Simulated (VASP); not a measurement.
# Ba2Al (Fd-3m) in VASP: notebook

The runs below take Ba2Al through single point, relaxation of cell and atoms, with PBE.

Program: VASP 6.6.1. These are calculated values, not measurements. Logs are shortened: lines on timing, memory, paths and dates and some standing lists are left out, and cuts for length are marked.

## Step 1: The cell of the first run

Symmetry: Fd-3m, No. 227, cubic system. The conventional cell has a = 9.001 Å, b = 9.001 Å, c = 9.001 Å, α = 90.00°, β = 90.00°, γ = 90.00°. Within 4.2 Å of Ba (site symmetry -3m) lie 6 Ba at 3.18 Å and 6 Al at 3.73 Å. Al (site symmetry -43m) has 12 Ba at 3.73 Å and 4 Al at 3.90 Å within 4.9 Å.

## Step 2: Single point, PBE

File INCAR:

```
SYSTEM = Ba2Al
PREC     = Accurate       ! precision mode
ENCUT    = 520            ! plane-wave cutoff, eV
EDIFF    = 1E-6           ! SCF threshold, eV
ISMEAR   = 0              ! smearing method
SIGMA    = 0.1            ! smearing width, eV
LREAL    = .False.        ! projectors in reciprocal space
LASPH    = .True.         ! aspherical terms in the spheres
NELM     = 60             ! most SCF steps
ALGO     = Normal         ! electronic algorithm
ISIF     = 2              ! what is computed and relaxed
LWAVE    = .False.        ! write WAVECAR
LCHARG   = .False.        ! write CHGCAR
GGA      = PE             ! functional
NBANDS   = 32             ! bands
```

File KPOINTS:

```
Automatic mesh
0
Gamma
  4 4 4
  0 0 0
```

File POSCAR:

```
Ba2Al
1.0
    0.0000000000      4.5003009164      4.5003009164
    4.5003009164      0.0000000000      4.5003009164
    4.5003009164      4.5003009164      0.0000000000
Ba Al
4 2
Direct
    0.6250000000      0.6250000000      0.6250000000
    0.1250000000      0.6250000000      0.6250000000
    0.6250000000      0.6250000000      0.1250000000
    0.6250000000      0.1250000000      0.6250000000
    0.0000000000      0.0000000000      0.0000000000
    0.2500000000      0.2500000000      0.2500000000
```

Potentials or basis: VASP PAW PBE potentials, release 64 (Ba_sv, Al).

Started as:

```
$ cat potpaw_PBE.64/Ba_sv/POTCAR potpaw_PBE.64/Al/POTCAR > POTCAR
$ mpirun -np 1 vasp_std > vasp.out
```

OUTCAR:

```text
SYSTEM = Ba2Al
   PREC = Accurate
   ENCUT = 520
   EDIFF = 1E-6
   ISMEAR = 0
   LREAL = .False.
   LASPH = .True.
   NELM = 60
   ISIF = 2
   GGA = PE

 ion  position               nearest neighbor table
   1  0.625  0.625  0.625-   2 3.18   3 3.18   4 3.18   3 3.18   4 3.18   2 3.18   6 3.73   5 3.73
                             6 3.73   5 3.73   6 3.73   5 3.73
   2  0.125  0.625  0.625-   1 3.18   3 3.18   4 3.18   1 3.18   3 3.18   4 3.18   6 3.73   5 3.73
                             5 3.73   6 3.73   5 3.73   6 3.73
   3  0.625  0.625  0.125-   1 3.18   1 3.18   2 3.18   4 3.18   4 3.18   2 3.18   6 3.73   5 3.73
                             6 3.73   5 3.73   6 3.73   5 3.73
   4  0.625  0.125  0.625-   1 3.18   3 3.18   1 3.18   2 3.18   3 3.18   2 3.18   6 3.73   5 3.73
                             6 3.73   5 3.73   6 3.73   5 3.73
   5  0.000  0.000  0.000-   2 3.73   3 3.73   4 3.73   1 3.73   2 3.73   3 3.73   1 3.73   2 3.73
                             4 3.73   1 3.73   3 3.73   4 3.73
   6  0.250  0.250  0.250-   2 3.73   3 3.73   4 3.73   1 3.73   2 3.73   4 3.73   1 3.73   2 3.73
                             3 3.73   1 3.73   3 3.73   4 3.73

  LATTYP: Found a face centered cubic cell.
 ALAT       =     9.0006018328

  Lattice vectors:

 A1 = (   0.0000000000,   4.5003009164,   4.5003009164)
 A2 = (   4.5003009164,   0.0000000000,   4.5003009164)
 A3 = (   4.5003009164,   4.5003009164,   0.0000000000)

Analysis of symmetry for initial positions (statically):
=====================================================================
 Subroutine PRICEL returns:
 Original cell was already a primitive cell.

 Routine SETGRP: Setting up the symmetry group for a
 face centered cubic supercell.

 Subroutine GETGRP returns: Found 48 space group operations
 (whereof 24 operations were pure point group operations)
 out of a pool of 48 trial point group operations.

The static configuration has the point symmetry T_d .
 The point group associated with its full space group is O_h .

Analysis of symmetry for dynamics (positions and initial velocities):
=====================================================================
 Subroutine PRICEL returns:
 Original cell was already a primitive cell.

 Routine SETGRP: Setting up the symmetry group for a
 face centered cubic supercell.

 Subroutine GETGRP returns: Found 48 space group operations
 (whereof 24 operations were pure point group operations)
 out of a pool of 48 trial point group operations.

The dynamic configuration has the point symmetry T_d .
[... 93 lines left out ...]
   EDIFFG = 0.1E-04   stopping-criterion for IOM
   NSW    =      0    number of steps for IOM
   IBRION =     -1    ionic relax: 0-MD 1-quasi-New 2-CG
   NFREE  =      0    steps in history (QN), initial steepest desc. (CG)
   ISIF   =      2    stress and relaxation
   ISYM   =      2    0-nonsym 1-usesym 2-fastsym
   POTIM  = 0.5000    time-step for ionic-motion
   TEBEG  =    0.0;   TEEND  =   0.0 temperature during run
   PSTRESS=    0.0 pullay stress
   NELECT =      46.0000    total number of electrons
   NUPDOWN=      -1.0000    fix difference up-down
   EMIN   =  10.00;   EMAX   =-10.00  energy-range for DOS
   EFERMI =   0.00;   METHOD = LEGACY
   ISMEAR =     0;   SIGMA  =   0.10  broadening in eV -4-tet -1-fermi 0-gaus
   EFERMI_NEDOS =   21; number of points for ismear=-14 and -15
   IALGO  =     38    algorithm
   IMIX   =      4    mixing-type and parameters
     AMIX     =   0.40;   BMIX     =  1.00
     AMIX_MAG =   1.60;   BMIX_MAG =  1.00
  volume/ion in A,a.u.               =      30.38       205.02
  Fermi-wavevector in a.u.,A,eV,Ry     =   1.034529  1.954976 14.561631  1.070250
  Thomas-Fermi vector in A             =   2.168828
   LORBIT       =      0    0 simple, 1 ext, 2 COOP (PROOUT), +10 PAW based schemes
   GGA     = PE    functional components
   LHFCALC =     F    Hartree Fock is set to
   AEXX    =    0.0000 exact exchange contribution
   IVDW    =     0    specifies the selected vdW correction
   LEPSILON=     F    determine dielectric tensor
   LRPA    =     F    only Hartree local field effects (RPA)
 non-spin polarized calculation
 Gauss-broadening in eV      SIGMA  =   0.10
  energy-cutoff  :      520.00
  volume of cell :      182.29
 maximum number of plane-waves:      4957
   NGX = 23   NGY = 23   NGZ = 23

 number of electron      46.0000000 magnetization

 Free energy of the ion-electron system (eV)
  ---------------------------------------------------
  ext. energy  EPLUGINS =         0.00000000
  ---------------------------------------------------
  free energy    TOTEN  =        -9.76521253 eV

  energy without entropy =       -9.71020111  energy(sigma->0) =       -9.73770682

 E-fermi :   4.2916     XC(G=0):  -9.4591

 val. band max:        4.2910209123   @ k =   0.5000   0.2500   0.0000
 cond. band min:       4.3014140636   @ k =   0.2500   0.0000   0.0000
 fundamental gap:      0.0103931513
 Fermi energy:         4.2915933054

 k-point     1 :       0.0000    0.0000    0.0000
  band No.  band energies     occupation
      1     -24.8474      2.00000
      2     -23.7751      2.00000
      3     -23.7751      2.00000
      4     -23.7751      2.00000
      5     -12.7822      2.00000
      6     -10.7552      2.00000
[... 269 lines left out ...]
     31       6.8636      0.00000
     32       6.8636      0.00000

------------------------ aborting loop because EDIFF is reached ----------------------------------------

  FORCE on cell =-STRESS in cart. coord.  units (eV):
  Direction    XX          YY          ZZ          XY          YZ          ZX
  --------------------------------------------------------------------------------------
  -------------------------------------------------------------------------------------
  Total       12.0417009     12.0417009     12.0417009      0.0000000      0.0000000     -0.0000000
  in kB      105.8385204    105.8385204    105.8385204      0.0000000      0.0000000     -0.0000000
  external PRESSURE =     105.8385204 kB  Pullay stress =       0.0000000 kB

 VOLUME and BASIS-vectors are now :
 -----------------------------------------------------------------------------
  energy-cutoff  :      520.00
  volume of cell :      182.29
      direct lattice vectors                 reciprocal lattice vectors
     0.000000000  4.500300916  4.500300916    -0.111103682  0.111103682  0.111103682
     4.500300916  0.000000000  4.500300916     0.111103682 -0.111103682  0.111103682
     4.500300916  4.500300916  0.000000000     0.111103682  0.111103682 -0.111103682

 POSITION                                       TOTAL-FORCE (eV/Angst)
 -----------------------------------------------------------------------------------
      5.62538      5.62538      5.62538         0.000000     -0.000000      0.000000
      5.62538      3.37523      3.37523         0.000000     -0.000000      0.000000
      3.37523      3.37523      5.62538         0.000000     -0.000000      0.000000
      3.37523      5.62538      3.37523         0.000000     -0.000000      0.000000
      0.00000      0.00000      0.00000        -0.000000     -0.000000      0.000000
      2.25015      2.25015      2.25015         0.000000      0.000000     -0.000000
 -----------------------------------------------------------------------------------
    total drift:                                0.000000     -0.000000     -0.000000

  FREE ENERGIE OF THE ION-ELECTRON SYSTEM (eV)
  ---------------------------------------------------
  free  energy   TOTEN  =        -9.7652125339 eV

  energy  without entropy=       -9.7102011140  energy(sigma->0) =       -9.73770682
```

stdout:

```text
POSCAR found type information on POSCAR BaAl
 POSCAR found :  2 types and       6 ions
 scaLAPACK will be used
 LDA part: xc-table for (Slater+PW92), standard interpolation
 POSCAR, INCAR and KPOINTS ok, starting setup
 FFT: planning ... GRIDC
 FFT: planning ... GRID_SOFT
 FFT: planning ... GRID
 WAVECAR not read
 entering main loop
```

It took 53 s on 1 thread of Intel Xeon Platinum 8259CL at 2.50GHz (Skylake/Cascade Lake), shared host; peak memory 0.33 GiB.

What came out:

```
Free energy            : -9.7652 eV
Pressure               : 10.6 GPa
Band gap on the k mesh : zero (bands 23 and 24 overlap by 0.71 eV)
```

Levels at points of the mesh, in eV from the Fermi level:
```
           k point  band 19  band 20  band 21  band 22  band 23  band 24  band 25  band 26  band 27  band 28
(0.00, 0.00, 0.00)    -2.22    -2.22    -2.22    -2.03    -0.35    -0.35    -0.35     0.61     0.61     1.75
(0.50, 0.00, 0.00)    -1.63    -0.93    -0.76    -0.76    -0.05    -0.05     0.47     0.47     2.04     2.16
(0.50, 0.50, 0.00)    -0.72    -0.72    -0.56    -0.56    -0.35    -0.35     0.13     0.13     2.36     2.36
```

Caveat: the cell stands under pressure; spin-orbit coupling is left out, which moves the levels of the heavy elements.

## Step 3: Single point, PBE

This run uses another cell than the first one, of 40.87 Å³/atom.

File INCAR:

```
SYSTEM = Ba2Al
PREC     = Accurate       ! precision mode
ENCUT    = 520            ! plane-wave cutoff, eV
EDIFF    = 1E-6           ! SCF threshold, eV
ISMEAR   = 0              ! smearing method
SIGMA    = 0.1            ! smearing width, eV
LREAL    = .FALSE.        ! projectors in reciprocal space
LASPH    = .TRUE.         ! aspherical terms in the spheres
NELM     = 60             ! most SCF steps
ALGO     = Normal         ! electronic algorithm
ISIF     = 2              ! what is computed and relaxed
LWAVE    = .FALSE.        ! write WAVECAR
LCHARG   = .FALSE.        ! write CHGCAR
GGA      = PE             ! functional
NBANDS   = 32             ! bands
```

File KPOINTS:

```
Automatic mesh
0
G
  4 4 4
  0 0 0
```

POSCAR, as its differences from that of step 2:

```diff
@@ -2,5 +2,5 @@
 1.0
-    0.0000000000      4.5003009164      4.5003009164
-    4.5003009164      0.0000000000      4.5003009164
-    4.5003009164      4.5003009164      0.0000000000
+    0.0000000000      4.9680572699      4.9680572699
+    4.9680572699      0.0000000000      4.9680572699
+    4.9680572699      4.9680572699      0.0000000000
 Ba Al
```

Potentials or basis: VASP PAW PBE potentials, release 64 (Ba_sv, Al).

Started as:

```
$ cat potpaw_PBE.64/Ba_sv/POTCAR potpaw_PBE.64/Al/POTCAR > POTCAR
$ mpirun -np 1 vasp_std > vasp.out
```

OUTCAR:

```text
SYSTEM = Ba2Al
   PREC = Accurate
   ENCUT = 520
   EDIFF = 1E-6
   ISMEAR = 0
   LREAL = .FALSE.
   LASPH = .TRUE.
   NELM = 60
   ISIF = 2
   GGA = PE

 ion  position               nearest neighbor table
   1  0.625  0.625  0.625-   2 3.51   3 3.51   4 3.51   3 3.51   4 3.51   2 3.51
   2  0.125  0.625  0.625-   1 3.51   3 3.51   4 3.51   1 3.51   3 3.51   4 3.51
   3  0.625  0.625  0.125-   1 3.51   1 3.51   2 3.51   4 3.51   4 3.51   2 3.51
   4  0.625  0.125  0.625-   1 3.51   3 3.51   1 3.51   2 3.51   3 3.51   2 3.51
   5  0.000  0.000  0.000-
   6  0.250  0.250  0.250-

  LATTYP: Found a face centered cubic cell.
 ALAT       =     9.9361145398

  Lattice vectors:

 A1 = (   0.0000000000,   4.9680572699,   4.9680572699)
 A2 = (   4.9680572699,   0.0000000000,   4.9680572699)
 A3 = (   4.9680572699,   4.9680572699,   0.0000000000)

Analysis of symmetry for initial positions (statically):
=====================================================================
 Subroutine PRICEL returns:
 Original cell was already a primitive cell.

 Routine SETGRP: Setting up the symmetry group for a
 face centered cubic supercell.

 Subroutine GETGRP returns: Found 48 space group operations
 (whereof 24 operations were pure point group operations)
 out of a pool of 48 trial point group operations.

The static configuration has the point symmetry T_d .
 The point group associated with its full space group is O_h .

Analysis of symmetry for dynamics (positions and initial velocities):
=====================================================================
 Subroutine PRICEL returns:
 Original cell was already a primitive cell.

 Routine SETGRP: Setting up the symmetry group for a
 face centered cubic supercell.

[... 113 lines left out ...]
   IALGO  =     38    algorithm
   IMIX   =      4    mixing-type and parameters
     AMIX     =   0.40;   BMIX     =  1.00
     AMIX_MAG =   1.60;   BMIX_MAG =  1.00
  volume/ion in A,a.u.               =      40.87       275.83
  Fermi-wavevector in a.u.,A,eV,Ry     =   0.937125  1.770909 11.948680  0.878203
  Thomas-Fermi vector in A             =   2.064204
   LORBIT       =      0    0 simple, 1 ext, 2 COOP (PROOUT), +10 PAW based schemes
   GGA     = PE    functional components
   LHFCALC =     F    Hartree Fock is set to
   AEXX    =    0.0000 exact exchange contribution
   IVDW    =     0    specifies the selected vdW correction
   LEPSILON=     F    determine dielectric tensor
   LRPA    =     F    only Hartree local field effects (RPA)
 non-spin polarized calculation
 Gauss-broadening in eV      SIGMA  =   0.10
  energy-cutoff  :      520.00
  volume of cell :      245.24
 maximum number of plane-waves:      6652
 NGX is ok and might be reduce to    54

 number of electron      45.9999998 magnetization

 Free energy of the ion-electron system (eV)
  ---------------------------------------------------
  ext. energy  EPLUGINS =         0.00000000
  ---------------------------------------------------
  free energy    TOTEN  =       -11.50968347 eV

  energy without entropy =      -11.45574552  energy(sigma->0) =      -11.48271450

 E-fermi :   2.6669     XC(G=0):  -8.3295

 val. band max:        2.6596402577   @ k =   0.5000   0.0000   0.0000
 cond. band min:       2.6770905731   @ k =   0.5000   0.5000   0.0000
 fundamental gap:      0.0174503154
 Fermi energy:         2.6669443253

 k-point     1 :       0.0000    0.0000    0.0000
  band No.  band energies     occupation
      1     -26.1772      2.00000
      2     -25.7554      2.00000
      3     -25.7554      2.00000
      4     -25.7554      2.00000
      5     -13.0027      2.00000
      6     -11.8453      2.00000
[... 269 lines left out ...]
     31       4.9925      0.00000
     32       4.9925      0.00000

------------------------ aborting loop because EDIFF is reached ----------------------------------------

  FORCE on cell =-STRESS in cart. coord.  units (eV):
  Direction    XX          YY          ZZ          XY          YZ          ZX
  --------------------------------------------------------------------------------------
  -------------------------------------------------------------------------------------
  Total        1.2577237      1.2577237      1.2577237     -0.0000000      0.0000000      0.0000000
  in kB        8.2168631      8.2168631      8.2168631     -0.0000000      0.0000000      0.0000000
  external PRESSURE =       8.2168631 kB  Pullay stress =       0.0000000 kB

 VOLUME and BASIS-vectors are now :
 -----------------------------------------------------------------------------
  energy-cutoff  :      520.00
  volume of cell :      245.24
      direct lattice vectors                 reciprocal lattice vectors
     0.000000000  4.968057270  4.968057270    -0.100642962  0.100642962  0.100642962
     4.968057270  0.000000000  4.968057270     0.100642962 -0.100642962  0.100642962
     4.968057270  4.968057270  0.000000000     0.100642962  0.100642962 -0.100642962

 POSITION                                       TOTAL-FORCE (eV/Angst)
 -----------------------------------------------------------------------------------
      6.21007      6.21007      6.21007         0.000000     -0.000000     -0.000000
      6.21007      3.72604      3.72604         0.000000     -0.000000     -0.000000
      3.72604      3.72604      6.21007         0.000000     -0.000000     -0.000000
      3.72604      6.21007      3.72604         0.000000     -0.000000     -0.000000
      0.00000      0.00000      0.00000         0.000000      0.000000      0.000000
      2.48403      2.48403      2.48403        -0.000000     -0.000000     -0.000000
 -----------------------------------------------------------------------------------
    total drift:                               -0.000000     -0.000000      0.000000

  FREE ENERGIE OF THE ION-ELECTRON SYSTEM (eV)
  ---------------------------------------------------
  free  energy   TOTEN  =       -11.5096834718 eV

  energy  without entropy=      -11.4557455221  energy(sigma->0) =      -11.48271450
```

stdout:

```text
POSCAR found type information on POSCAR BaAl
 POSCAR found :  2 types and       6 ions
 scaLAPACK will be used
 LDA part: xc-table for (Slater+PW92), standard interpolation
 POSCAR, INCAR and KPOINTS ok, starting setup
 FFT: planning ... GRIDC
 FFT: planning ... GRID_SOFT
 FFT: planning ... GRID
 WAVECAR not read
 entering main loop
```

Run time: 1.8 min. Hardware: 1 thread of Intel Xeon Platinum 8259CL at 2.50GHz (Skylake/Cascade Lake), shared host; peak memory 0.42 GiB.

What came out:

| Item | Value |
| --- | --- |
| Free energy | -11.5097 eV |
| Pressure | 0.8 GPa |
| Band gap on the k mesh | zero (bands 23 and 24 overlap by 0.59 eV) |

Caveat: spin-orbit coupling is left out, which moves the levels of the heavy elements.

(Part 1 of 2 ends here.)

The gap in the log of VASP goes by the Fermi energy; the results here count the filled bands.